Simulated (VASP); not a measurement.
Write the native input for VASP 6.6.1 that does the following.

| Quantity | Value |
| --- | --- |
| Task | single point |
| Functional | PBE |
| Potentials or basis | VASP PAW PBE potentials, release 64 (Cr_pv, O) |
| Cutoff | 600 eV |
| k mesh | 4 × 4 × 4 |
| Occupations | gaussian, width 0.1 eV |
| Spin | collinear spin, ferromagnetic start |
| Starting moments | [3.0, 3.0, 3.0, 3.0, 0.0, 0.0, 0.0, 0.0, 0.0, 0.0] μB |
| Dipole correction | no |
| Further INCAR settings | ALGO = Normal; EDIFF = 1e-06; NBANDS = 57 |

The structure of Cr2O3 lies in POSCAR:

```
Cr2O3
1.0
    2.4685512900      1.4252187500      4.5100000000
   -2.4685512900      1.4252187500      4.5100000000
    0.0000000000     -2.8504375100      4.5100000000
Cr O
4 6
Direct
    0.8475000000      0.8475000000      0.8475000000
    0.6525000000      0.6525000000      0.6525000000
    0.1525000000      0.1525000000      0.1525000000
    0.3475000000      0.3475000000      0.3475000000
    0.0559000000      0.4441000000      0.7500000000
    0.7500000000      0.0559000000      0.4441000000
    0.4441000000      0.7500000000      0.0559000000
    0.9441000000      0.5559000000      0.2500000000
    0.2500000000      0.9441000000      0.5559000000
    0.5559000000      0.2500000000      0.9441000000
```

These files were run (other wordings do the same):

INCAR

```
PREC = Accurate ; ENCUT = 600
EDIFF = 1E-6 ; ISMEAR = 0
SIGMA = 0.1 ; LREAL = F
LASPH = T ; NELM = 200
ALGO = Normal ; ISIF = 2
LWAVE = F ; LCHARG = F
ISPIN = 2 ; MAGMOM = 3 3 3 3 0 0 0 0 0 0
LORBIT = 11 ; LMAXMIX = 4
GGA = PE ; NBANDS = 57
GGA_COMPAT = F
```

KPOINTS

```
Automatic mesh
0
Gamma
  4 4 4
```

Potentials or basis: VASP PAW PBE potentials, release 64 (Cr_pv, O).

Run with:

```sh
$ cat potpaw_PBE.64/Cr_pv/POTCAR potpaw_PBE.64/O/POTCAR > POTCAR
$ mpirun -np 1 vasp_std > vasp.out
```

It gave:

```json
{"Pressure": "11.2 GPa", "Largest force": "0.691 eV/Å", "Band gap on the k mesh": "0.55 eV (least direct gap 0.75 eV)", "Net moment": "12.00 μB per cell", "Site moments": "Cr +2.86; O +0.00 μB", "Valence electrons inside the program's atomic spheres": "Cr 10.78; O 5.07"}
```

Caveat: the cell stands under pressure; the run started ferromagnetic, and an antiferromagnetic order may lie lower in energy.

It took 6.8 min on 1 thread of Intel Xeon 8481C, on a shared host, peak memory 0.45 GiB.
